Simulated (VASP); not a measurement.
# Ti3SiPd2 (P-6m2) in VASP: single point with PBE

Aim: the single point of Ti3SiPd2 with PBE.

All numbers are computed with VASP 6.6.1; they aren't measurements. Logs are shortened: lines on timing, memory, paths and dates and some standing lists are left out, and cuts for length are marked.

## 1. The cell of the first run

Symmetry: P-6m2, No. 187, hexagonal system. Conventional cell: a = 4.500 Å, b = 4.500 Å, c = 5.283 Å, α = 90.00°, β = 90.00°, γ = 120.00°. Ti (site symmetry -6m2) has 3 Ti at 2.60 Å and 2 Si at 2.64 Å and 6 Pd at 2.91 Å within 3.4 Å. Within 3.4 Å of Ti (site symmetry -6m2) lie 3 Si at 2.60 Å and 2 Ti at 2.64 Å and 6 Pd at 2.92 Å. Ti (site symmetry -6m2) has 5 Ti at 2.60 to 2.64 Å and 6 Pd at 2.91 Å within 3.4 Å. Within 3.4 Å of Si (site symmetry -6m2) lie 5 Ti at 2.60 to 2.64 Å and 6 Pd at 2.92 Å. Within 3.4 Å of Pd (site symmetry 3m) lie 2 Pd at 2.60 to 2.68 Å and 9 Ti at 2.91 to 2.92 Å and 3 Si at 2.92 Å.

The cell was generated, and may not be a known phase.

## 2. Single point, PBE

Input file INCAR:

```
SYSTEM = Ti3SiPd2
PREC = Accurate ; ENCUT = 500
EDIFF = 1E-6 ; ISMEAR = 0
SIGMA = 0.2 ; LREAL = .False.
LASPH = .True. ; NELM = 120
ALGO = Normal ; ISIF = 2
LWAVE = .False. ; LCHARG = .False.
GGA = PE ; NBANDS = 39
GGA_COMPAT = .False.
```

Input file KPOINTS:

```
regular mesh
0
Gamma
  5 5 2
  0 0 0
```

Input file POSCAR:

```
Ti3SiPd2
1.0
    4.4995951902      0.0000000000      0.0000000000
   -2.2497975951      3.8967637415      0.0000000000
    0.0000000000      0.0000000000      5.2832616869
Ti Si Pd
3 1 2
Direct
    0.0000000000      0.0000000000      0.5000000000
    0.3333333333      0.6666666667      0.0000000000
    0.3333333333      0.6666666667      0.5000000000
    0.0000000000      0.0000000000      0.0000000000
    0.6666666667      0.3333333333      0.2536379107
    0.6666666667      0.3333333333      0.7463620893
```

Potentials or basis: VASP PAW PBE potentials, release 64 (Ti_sv, Si, Pd).

Command:

```
$ cat potpaw_PBE.64/Ti_sv/POTCAR potpaw_PBE.64/Si/POTCAR potpaw_PBE.64/Pd/POTCAR > POTCAR
$ mpirun -np 1 vasp_std > vasp.out
```

OUTCAR:

```text
SYSTEM = Ti3SiPd2
   PREC = Accurate
   ENCUT = 500
   EDIFF = 1E-6
   ISMEAR = 0
   LREAL = .False.
   LASPH = .True.
   NELM = 120
   ISIF = 2
   GGA = PE

 ion  position               nearest neighbor table
   1  0.000  0.000  0.500-   3 2.60   3 2.60   3 2.60   4 2.64   4 2.64   5 2.91   6 2.91   6 2.91
                             5 2.91   6 2.91   5 2.91
   2  0.333  0.667  0.000-   4 2.60   4 2.60   4 2.60   3 2.64   3 2.64   5 2.92   6 2.92   5 2.92
                             6 2.92   5 2.92   6 2.92
   3  0.333  0.667  0.500-   1 2.60   1 2.60   1 2.60   2 2.64   2 2.64   5 2.91   6 2.91   5 2.91
                             6 2.91   5 2.91   6 2.91
   4  0.000  0.000  0.000-   2 2.60   2 2.60   2 2.60   1 2.64   1 2.64   5 2.92   6 2.92   6 2.92
                             5 2.92   6 2.92   5 2.92
   5  0.667  0.333  0.254-   6 2.60   6 2.68   3 2.91   1 2.91   3 2.91   1 2.91   1 2.91   3 2.91
                             2 2.92   4 2.92   2 2.92   4 2.92   4 2.92   2 2.92
   6  0.667  0.333  0.746-   5 2.60   5 2.68   1 2.91   3 2.91   3 2.91   1 2.91   1 2.91   3 2.91
                             4 2.92   2 2.92   2 2.92   4 2.92   4 2.92   2 2.92

  LATTYP: Found a hexagonal cell.
 ALAT       =     4.4995951902
 C/A-ratio  =     1.1741637778

  Lattice vectors:

 A1 = (   4.4995951902,   0.0000000000,   0.0000000000)
 A2 = (  -2.2497975951,   3.8967637415,   0.0000000000)
 A3 = (   0.0000000000,   0.0000000000,   5.2832616869)

Analysis of symmetry for initial positions (statically):
=====================================================================
 Subroutine PRICEL returns:
 Original cell was already a primitive cell.

 Routine SETGRP: Setting up the symmetry group for a
 hexagonal supercell.

 Subroutine GETGRP returns: Found 12 space group operations
 (whereof 12 operations were pure point group operations)
 out of a pool of 24 trial point group operations.

The static configuration has the point symmetry D_3h.

Analysis of symmetry for dynamics (positions and initial velocities):
=====================================================================
 Subroutine PRICEL returns:
 Original cell was already a primitive cell.

 Routine SETGRP: Setting up the symmetry group for a
 hexagonal supercell.

 Subroutine GETGRP returns: Found 12 space group operations
 (whereof 12 operations were pure point group operations)
 out of a pool of 24 trial point group operations.

The dynamic configuration has the point symmetry D_3h.

 Subroutine INISYM returns: Found 12 space group operations
 (whereof 12 operations are pure point group operations),
 and found     1 'primitive' translations

----------------------------------------------------------------------------------------

                                     Primitive cell

  volume of cell :      92.6360

  direct lattice vectors                    reciprocal lattice vectors
     4.499595190  0.000000000  0.000000000     0.222242215  0.128311602  0.000000000
    -2.249797595  3.896763742  0.000000000     0.000000000  0.256623205  0.000000000
     0.000000000  0.000000000  5.283261687     0.000000000  0.000000000  0.189277015

  length of vectors
     4.499595190  4.499595190  5.283261687     0.256623205  0.256623205  0.189277015

  position of ions in fractional coordinates (direct lattice)
     0.000000000  0.000000000  0.500000000
     0.333333333  0.666666667  0.000000000
     0.333333333  0.666666667  0.500000000
     0.000000000  0.000000000  0.000000000
     0.666666667  0.333333333  0.253637911
     0.666666667  0.333333333  0.746362089

  ion indices of the primitive-cell ions
   primitive index   ion index
                 1           1
                 2           2
                 3           3
                 4           4
                 5           5
                 6           6

----------------------------------------------------------------------------------------

 KPOINTS: regular mesh

Automatic generation of k-mesh.
 Grid dimensions read from file:
 generate k-points for:    5    5    2

 Generating k-lattice:

  Cartesian coordinates                     Fractional coordinates (reciprocal lattice)
     0.044448443  0.025662320  0.000000000     0.200000000  0.000000000  0.000000000
     0.000000000  0.051324641  0.000000000     0.000000000  0.200000000  0.000000000
     0.000000000  0.000000000  0.094638507     0.000000000  0.000000000  0.500000000

  Length of vectors
     0.051324641  0.051324641  0.094638507

  Shift w.r.t. Gamma in fractional coordinates (k-lattice)
     0.000000000  0.000000000  0.000000000

 Subroutine IBZKPT returns following result:
 ===========================================

 Found     10 irreducible k-points:

 Following reciprocal coordinates:
            Coordinates               Weight
  0.000000  0.000000  0.000000      1.000000
  0.200000  0.000000  0.000000      6.000000
  0.400000  0.000000  0.000000      6.000000
  0.200000  0.200000  0.000000      6.000000
  0.400000  0.200000  0.000000      6.000000
  0.000000  0.000000  0.500000      1.000000
  0.200000  0.000000  0.500000      6.000000
  0.400000  0.000000  0.500000      6.000000
  0.200000  0.200000  0.500000      6.000000
  0.400000  0.200000  0.500000      6.000000
   k-points           NKPTS =     10   k-points in BZ     NKDIM =     10   number of bands    NBANDS=     39
   number of dos      NEDOS =    301   number of ions     NIONS =      6
   total plane-waves  NPLWV =  51840
   dimension x,y,z NGX =    36 NGY =   36 NGZ =   40
   dimension x,y,z NGXF=    72 NGYF=   72 NGZF=   80
   ions per type =               3   1   2
   NGX,Y,Z   is equivalent  to a cutoff of  13.30, 13.30, 12.59 a.u.
   NGXF,Y,Z  is equivalent  to a cutoff of  26.60, 26.60, 25.17 a.u.
 SYSTEM =  Ti3SiPd2
   PREC   = accura    normal or accurate (medium, high low for compatibility)
   ISTART =      0    job   : 0-new  1-cont  2-samecut
   ICHARG =      2    charge: 1-file 2-atom 10-const
   ISPIN  =      1    spin polarized calculation?
   LNONCOLLINEAR =      F non collinear calculations
   LSORBIT =      F    spin-orbit coupling
   LASPH  =      T    aspherical Exc in radial PAW
   ENCUT  =  500.0 eV  36.75 Ry    6.06 a.u.   8.20  8.20  9.63*2*pi/ulx,y,z
   NELM   =    120;   NELMIN=  2; NELMDL= -5     # of ELM steps
   EDIFF  = 0.1E-05   stopping-criterion for ELM
   LREAL  =      F    real-space projection
   EDIFFG = 0.1E-04   stopping-criterion for IOM
   NSW    =      0    number of steps for IOM
   IBRION =     -1    ionic relax: 0-MD 1-quasi-New 2-CG
   NFREE  =      0    steps in history (QN), initial steepest desc. (CG)
   ISIF   =      2    stress and relaxation
   ISYM   =      2    0-nonsym 1-usesym 2-fastsym
   POTIM  = 0.5000    time-step for ionic-motion
   TEBEG  =    0.0;   TEEND  =   0.0 temperature during run
   PSTRESS=    0.0 pullay stress
   NELECT =      60.0000    total number of electrons
   NUPDOWN=      -1.0000    fix difference up-down
   EMIN   =  10.00;   EMAX   =-10.00  energy-range for DOS
   EFERMI =   0.00;   METHOD = LEGACY
   ISMEAR =     0;   SIGMA  =   0.20  broadening in eV -4-tet -1-fermi 0-gaus
   EFERMI_NEDOS =   21; number of points for ismear=-14 and -15
   IALGO  =     38    algorithm
   IMIX   =      4    mixing-type and parameters
     AMIX     =   0.40;   BMIX     =  1.00
     AMIX_MAG =   1.60;   BMIX_MAG =  1.00
  volume/ion in A,a.u.               =      15.44       104.19
  Fermi-wavevector in a.u.,A,eV,Ry     =   1.416442  2.676687 27.297465  2.006307
  Thomas-Fermi vector in A             =   2.537776
   LORBIT       =      0    0 simple, 1 ext, 2 COOP (PROOUT), +10 PAW based schemes
   GGA     = PE    functional components
   LHFCALC =     F    Hartree Fock is set to
   AEXX    =    0.0000 exact exchange contribution
   IVDW    =     0    specifies the selected vdW correction
   LEPSILON=     F    determine dielectric tensor
   LRPA    =     F    only Hartree local field effects (RPA)
 non-spin polarized calculation
 Gauss-broadening in eV      SIGMA  =   0.20
  energy-cutoff  :      500.00
  volume of cell :       92.64
 maximum number of plane-waves:      2372
 NGX is ok and might be reduce to    36

 number of electron      59.9999992 magnetization

 Free energy of the ion-electron system (eV)
  ---------------------------------------------------
  ext. energy  EPLUGINS =         0.00000000
  ---------------------------------------------------
  free energy    TOTEN  =       -40.62029238 eV

  energy without entropy =      -40.41539612  energy(sigma->0) =      -40.51784425

 E-fermi :   9.8564     XC(G=0): -12.1536

 val. band max:        9.8343538201   @ k =   0.4000   0.2000   0.5000
 cond. band min:       9.8589681722   @ k =   0.0000   0.0000   0.5000
 fundamental gap:      0.0246143521
 Fermi energy:         9.8563642820

 k-point     1 :       0.0000    0.0000    0.0000
  band No.  band energies     occupation
      1     -47.1076      2.00000
      2     -47.0137      2.00000
      3     -46.8399      2.00000
      4     -23.7518      2.00000
      5     -23.5664      2.00000
      6     -23.5664      2.00000
[... 31 lines left out ...]
     38      12.5295      0.00000
     39      12.5295      0.00000

 k-point     2 :       0.2000    0.0000    0.0000
  band No.  band energies     occupation
      1     -47.0998      2.00000
      2     -47.0047      2.00000
      3     -46.8571      2.00000
      4     -23.7480      2.00000
      5     -23.5860      2.00000
      6     -23.5271      2.00000
[... 31 lines left out ...]
     38      12.4461      0.00000
     39      12.5921      0.00000

 k-point     3 :       0.4000    0.0000    0.0000
  band No.  band energies     occupation
      1     -47.0885      2.00000
      2     -46.9776      2.00000
      3     -46.8962      2.00000
      4     -23.7418      2.00000
      5     -23.6153      2.00000
      6     -23.4514      2.00000
[... 244 lines left out ...]
 k-point     9 :       0.2000    0.2000    0.5000
  band No.  band energies     occupation
      1     -47.0527      2.00000
      2     -47.0163      2.00000
      3     -46.8940      2.00000
      4     -23.6128      2.00000
      5     -23.4349      2.00000
      6     -23.3658      2.00000
[... 31 lines left out ...]
     38      11.9597      0.00000
     39      12.2714      0.00000

 k-point    10 :       0.4000    0.2000    0.5000
  band No.  band energies     occupation
      1     -47.0526      2.00000
      2     -46.9861      2.00000
      3     -46.9246      2.00000
      4     -23.6350      2.00000
      5     -23.3632      2.00000
      6     -23.3572      2.00000
[... 31 lines left out ...]
     38      11.9353      0.00000
     39      12.2481      0.00000

------------------------ aborting loop because EDIFF is reached ----------------------------------------

  FORCE on cell =-STRESS in cart. coord.  units (eV):
  Direction    XX          YY          ZZ          XY          YZ          ZX
  --------------------------------------------------------------------------------------
  -------------------------------------------------------------------------------------
  Total        0.1794969      0.1794969     -0.0750245      0.0000000      0.0000000     -0.0000000
  in kB        3.1044728      3.1044728     -1.2975795      0.0000000      0.0000000     -0.0000000
  external PRESSURE =       1.6371221 kB  Pullay stress =       0.0000000 kB

 VOLUME and BASIS-vectors are now :
 -----------------------------------------------------------------------------
  energy-cutoff  :      500.00
  volume of cell :       92.64
      direct lattice vectors                 reciprocal lattice vectors
     4.499595190  0.000000000  0.000000000     0.222242215  0.128311602  0.000000000
    -2.249797595  3.896763742  0.000000000     0.000000000  0.256623205  0.000000000
     0.000000000  0.000000000  5.283261687     0.000000000  0.000000000  0.189277015

 POSITION                                       TOTAL-FORCE (eV/Angst)
 -----------------------------------------------------------------------------------
      0.00000      0.00000      2.64163         0.000000     -0.000000      0.000000
     -0.00000      2.59784      0.00000        -0.000000      0.000000      0.000000
     -0.00000      2.59784      2.64163        -0.000000      0.000000      0.000000
      0.00000      0.00000      0.00000        -0.000000      0.000000      0.000000
      2.24980      1.29892      1.34004        -0.000000      0.000000      0.006549
      2.24980      1.29892      3.94323        -0.000000      0.000000     -0.006549
 -----------------------------------------------------------------------------------
    total drift:                                0.000000     -0.000000     -0.000000

  FREE ENERGIE OF THE ION-ELECTRON SYSTEM (eV)
  ---------------------------------------------------
  free  energy   TOTEN  =       -40.6202923837 eV

  energy  without entropy=      -40.4153961202  energy(sigma->0) =      -40.51784425
```

It took 1.8 min on 1 thread of Intel Xeon 8481C, shared host; peak memory 0.23 GiB.

Results:

| Property | Result |
| --- | --- |
| Free energy | -40.6203 eV |
| Pressure | 0.2 GPa |
| Largest force | 0.007 eV/Å |
| Band gap on the k mesh | zero (bands 30 and 31 overlap by 0.68 eV) |

Forces on the atoms (eV/Å):
```
Ti   0.000  0.000  0.000
Ti   0.000  0.000  0.000
Ti   0.000  0.000  0.000
Si   0.000  0.000  0.000
Pd   0.000  0.000  0.007
Pd   0.000  0.000 -0.007
```

Levels at points of the mesh, in eV from the Fermi level:
```csv
k point,band 28,band 29,band 30,band 31,band 32,band 33
"(0.00, 0.00, 0.00)",0.20,0.20,0.20,0.47,0.47,0.83
"(0.00, 0.00, 0.50)",0.00,0.22,0.22,0.62,0.62,0.77
```

Caveat: the k points lie up to 0.59 Å⁻¹ apart, too coarse for converged energies and pressures of a metal.

The gap in the log of VASP goes by the Fermi energy; the results here count the filled bands.